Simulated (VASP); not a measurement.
# Ta (P6_3/mmc) in VASP: single point with r2SCAN

Aim: the single point of Ta with r2SCAN.

Program: VASP 6.6.1. These are calculated values, not measurements. Logs are shortened: lines on timing, memory, paths and dates and some standing lists are left out, and cuts for length are marked.

## (1) The cell of the first run

It takes space group P6_3/mmc (No. 194, hexagonal). The conventional cell has a = 2.866 Å, b = 2.866 Å, c = 5.092 Å, α = 90.00°, β = 90.00°, γ = 120.00°. Ta (site symmetry -6m2) has 12 Ta at 2.87 to 3.04 Å within 3.8 Å.

This isn't the form of Ta at room conditions, which is bcc.

## (2) Single point, r2SCAN

POSCAR

```
Ta
1.0
    2.8661127039      0.0000000000      0.0000000000
   -1.4330563519      2.4821264116      0.0000000000
    0.0000000000      0.0000000000      5.0920994807
Ta
2
Direct
    0.3333333333      0.6666666667      0.2500000000
    0.6666666667      0.3333333333      0.7500000000
```

INCAR.step1

```
PREC = Accurate
ENCUT = 550
ISMEAR = 0
SIGMA = 0.1
LREAL = F
LASPH = T
NELM = 120
NBANDS = 18
GGA = PE
ALGO = Normal
EDIFF = 1E-5
LWAVE = T
LCHARG = F
GGA_COMPAT = F
```

INCAR.step2

```
PREC = Accurate
ENCUT = 550
EDIFF = 1E-6
ISMEAR = 0
SIGMA = 0.1
LREAL = F
LASPH = T
NELM = 120
ALGO = Normal
ISIF = 2
LWAVE = F
LCHARG = T
METAGGA = R2SCAN
LMIXTAU = T
LELF = T
LVHAR = T
NBANDS = 18
ISTART = 1
GGA_COMPAT = F
```

KPOINTS

```
Automatic mesh
0
Gamma
  18 18 8
```

Potentials or basis: VASP PAW PBE potentials, release 64 (Ta_pv).

Started as:

```console
$ cat potpaw_PBE.64/Ta_pv/POTCAR > POTCAR
$ cp INCAR.step1 INCAR
$ mpirun -np 1 vasp_std > vasp.out
$ cp INCAR.step2 INCAR
$ mpirun -np 1 vasp_std > vasp.out
```

OUTCAR:

```text
PREC = Accurate
   ENCUT = 550
   EDIFF = 1E-6
   ISMEAR = 0
   LREAL = F
   LASPH = T
   NELM = 120
   ISIF = 2
   METAGGA = R2SCAN
   ISTART = 1

 ion  position               nearest neighbor table
   1  0.333  0.667  0.250-   2 3.04   2 3.04   2 3.04   2 3.04   2 3.04   2 3.04
   2  0.667  0.333  0.750-   1 3.04   1 3.04   1 3.04   1 3.04   1 3.04   1 3.04

  LATTYP: Found a hexagonal cell.
 ALAT       =     2.8661127039
 C/A-ratio  =     1.7766570986

  Lattice vectors:

 A1 = (   2.8661127039,   0.0000000000,   0.0000000000)
 A2 = (  -1.4330563519,   2.4821264116,   0.0000000000)
 A3 = (   0.0000000000,   0.0000000000,   5.0920994807)

Analysis of symmetry for initial positions (statically):
=====================================================================
 Subroutine PRICEL returns:
 Original cell was already a primitive cell.

 Routine SETGRP: Setting up the symmetry group for a
 hexagonal supercell.

 Subroutine GETGRP returns: Found 24 space group operations
 (whereof 12 operations were pure point group operations)
 out of a pool of 24 trial point group operations.

The static configuration has the point symmetry D_3d.
 The point group associated with its full space group is D_6h.

Analysis of symmetry for dynamics (positions and initial velocities):
=====================================================================
 Subroutine PRICEL returns:
 Original cell was already a primitive cell.

 Routine SETGRP: Setting up the symmetry group for a
 hexagonal supercell.

 Subroutine GETGRP returns: Found 24 space group operations
 (whereof 12 operations were pure point group operations)
 out of a pool of 24 trial point group operations.

The dynamic configuration has the point symmetry D_3d.
 The point group associated with its full space group is D_6h.

 Subroutine INISYM returns: Found 24 space group operations
 (whereof 12 operations are pure point group operations),
 and found     1 'primitive' translations

----------------------------------------------------------------------------------------

                                     Primitive cell

  volume of cell :      36.2255

  direct lattice vectors                    reciprocal lattice vectors
     2.866112704  0.000000000  0.000000000     0.348904633  0.201440184  0.000000000
    -1.433056352  2.482126412  0.000000000     0.000000000  0.402880367  0.000000000
[... 78 lines left out ...]
   ICHARG =      0    charge: 1-file 2-atom 10-const
   ISPIN  =      1    spin polarized calculation?
   LNONCOLLINEAR =      F non collinear calculations
   LSORBIT =      F    spin-orbit coupling
   LASPH  =      T    aspherical Exc in radial PAW
   ENCUT  =  550.0 eV  40.42 Ry    6.36 a.u.   5.48  5.48  9.74*2*pi/ulx,y,z
   NELM   =    120;   NELMIN=  2; NELMDL=  0     # of ELM steps
   EDIFF  = 0.1E-05   stopping-criterion for ELM
   LREAL  =      F    real-space projection
   EDIFFG = 0.1E-04   stopping-criterion for IOM
   NSW    =      0    number of steps for IOM
   IBRION =     -1    ionic relax: 0-MD 1-quasi-New 2-CG
   NFREE  =      0    steps in history (QN), initial steepest desc. (CG)
   ISIF   =      2    stress and relaxation
   ISYM   =      2    0-nonsym 1-usesym 2-fastsym
   POTIM  = 0.5000    time-step for ionic-motion
   TEBEG  =    0.0;   TEEND  =   0.0 temperature during run
   PSTRESS=    0.0 pullay stress
   NELECT =      22.0000    total number of electrons
   NUPDOWN=      -1.0000    fix difference up-down
   EMIN   =  10.00;   EMAX   =-10.00  energy-range for DOS
   EFERMI =   0.00;   METHOD = LEGACY
   ISMEAR =     0;   SIGMA  =   0.10  broadening in eV -4-tet -1-fermi 0-gaus
   EFERMI_NEDOS =   21; number of points for ismear=-14 and -15
   IALGO  =     38    algorithm
   IMIX   =      4    mixing-type and parameters
     AMIX     =   0.40;   BMIX     =  1.00
     AMIX_MAG =   1.60;   BMIX_MAG =  1.00
  volume/ion in A,a.u.               =      18.11       122.23
  Fermi-wavevector in a.u.,A,eV,Ry     =   1.386365  2.619851 26.150520  1.922009
  Thomas-Fermi vector in A             =   2.510688
   LORBIT       =      0    0 simple, 1 ext, 2 COOP (PROOUT), +10 PAW based schemes
   METAGGA = R2SCAN    functional components
   LHFCALC =     F    Hartree Fock is set to
   AEXX    =    0.0000 exact exchange contribution
   IVDW    =     0    specifies the selected vdW correction
   LEPSILON=     F    determine dielectric tensor
   LRPA    =     F    only Hartree local field effects (RPA)
 non-spin polarized calculation
 Gauss-broadening in eV      SIGMA  =   0.10
  energy-cutoff  :      550.00
  volume of cell :       36.23
 maximum number of plane-waves:      1100
 NGX is ok and might be reduce to    24

 number of electron      22.0000000 magnetization

 Free energy of the ion-electron system (eV)
  ---------------------------------------------------
  ext. energy  EPLUGINS =         0.00000000
  ---------------------------------------------------
  free energy    TOTEN  =       -96.55030126 eV

  energy without entropy =      -96.53849356  energy(sigma->0) =      -96.54439741

 E-fermi :   5.7582     XC(G=0): -13.7193

 val. band max:        5.7539863431   @ k =   0.2222   0.1667   0.1250
 cond. band min:       5.7591967721   @ k =   0.4444   0.1111   0.3750
 fundamental gap:      0.0052104290
 Fermi energy:         5.7581887966

 k-point     1 :       0.0000    0.0000    0.0000
  band No.  band energies     occupation
      1     -30.0268      2.00000
      2     -29.0445      2.00000
      3     -28.9322      2.00000
      4     -28.9322      2.00000
      5     -28.8352      2.00000
      6     -28.8352      2.00000
[... 481 lines left out ...]
      5     -29.2003      2.00000
      6     -29.1574      2.00000
[... 10 lines left out ...]
     17      13.7012      0.00000
     18      15.5101      0.00000

 [... further k-points ...]
[... 5 lines left out ...]
  --------------------------------------------------------------------------------------
  -------------------------------------------------------------------------------------
  Total        1.1537114      1.1537114      0.9644739      0.0000000      0.0000000      0.0000000
  in kB       51.0262605     51.0262605     42.6566775      0.0000000      0.0000000      0.0000000
  external PRESSURE =      48.2363995 kB  Pullay stress =       0.0000000 kB

 VOLUME and BASIS-vectors are now :
 -----------------------------------------------------------------------------
  energy-cutoff  :      550.00
  volume of cell :       36.23
      direct lattice vectors                 reciprocal lattice vectors
     2.866112704  0.000000000  0.000000000     0.348904633  0.201440184  0.000000000
    -1.433056352  2.482126412  0.000000000     0.000000000  0.402880367  0.000000000
     0.000000000  0.000000000  5.092099481     0.000000000  0.000000000  0.196382652

 POSITION                                       TOTAL-FORCE (eV/Angst)
 -----------------------------------------------------------------------------------
     -0.00000      1.65475      1.27302         0.000000      0.000000      0.000000
      1.43306      0.82738      3.81907        -0.000000     -0.000000      0.000000
 -----------------------------------------------------------------------------------
    total drift:                                0.000000     -0.000000      0.000000

  FREE ENERGIE OF THE ION-ELECTRON SYSTEM (eV)
  ---------------------------------------------------
  free  energy   TOTEN  =       -96.5503012639 eV

  energy  without entropy=      -96.5384935566  energy(sigma->0) =      -96.54439741
```

OSZICAR.step1:

```text
N       E                     dE             d eps       ncg     rms          rms(c)
DAV:   1     0.174136535437E+03    0.17414E+03   -0.13141E+04  6660   0.132E+03
DAV:   2    -0.195244564091E+02   -0.19366E+03   -0.19044E+03  8176   0.366E+02
DAV:   3    -0.238933599491E+02   -0.43689E+01   -0.43087E+01  8012   0.514E+01
DAV:   4    -0.239247962546E+02   -0.31436E-01   -0.31363E-01  7482   0.457E+00
DAV:   5    -0.239250264305E+02   -0.23018E-03   -0.23016E-03  7546   0.376E-01    0.187E+01
DAV:   6    -0.232644367162E+02    0.66059E+00   -0.68628E-01  7372   0.740E+00    0.924E+00
DAV:   7    -0.230499192429E+02    0.21452E+00   -0.62920E-01  7604   0.672E+00    0.500E-01
DAV:   8    -0.230472442668E+02    0.26750E-02   -0.10335E-02  7350   0.889E-01    0.142E-01
DAV:   9    -0.230472324049E+02    0.11862E-04   -0.26746E-04  7686   0.139E-01    0.575E-02
DAV:  10    -0.230472242712E+02    0.81337E-05   -0.30788E-05  6304   0.417E-02
   1 F= -.23047224E+02 E0= -.23040967E+02  d E =-.125147E-01
```

It took 3.9 min on 1 thread of Intel Xeon 8481C, shared host; peak memory 0.25 GiB.

Results:

```
Free energy            : -96.5503 eV
Pressure               : 4.8 GPa
Band gap on the k mesh : zero (bands 11 and 12 overlap by 2.33 eV)
```

Caveat: the cell stands under pressure; the PAW data sets were made with another functional, which shifts forces and pressure a little; spin-orbit coupling is left out, which moves the levels of the heavy elements.
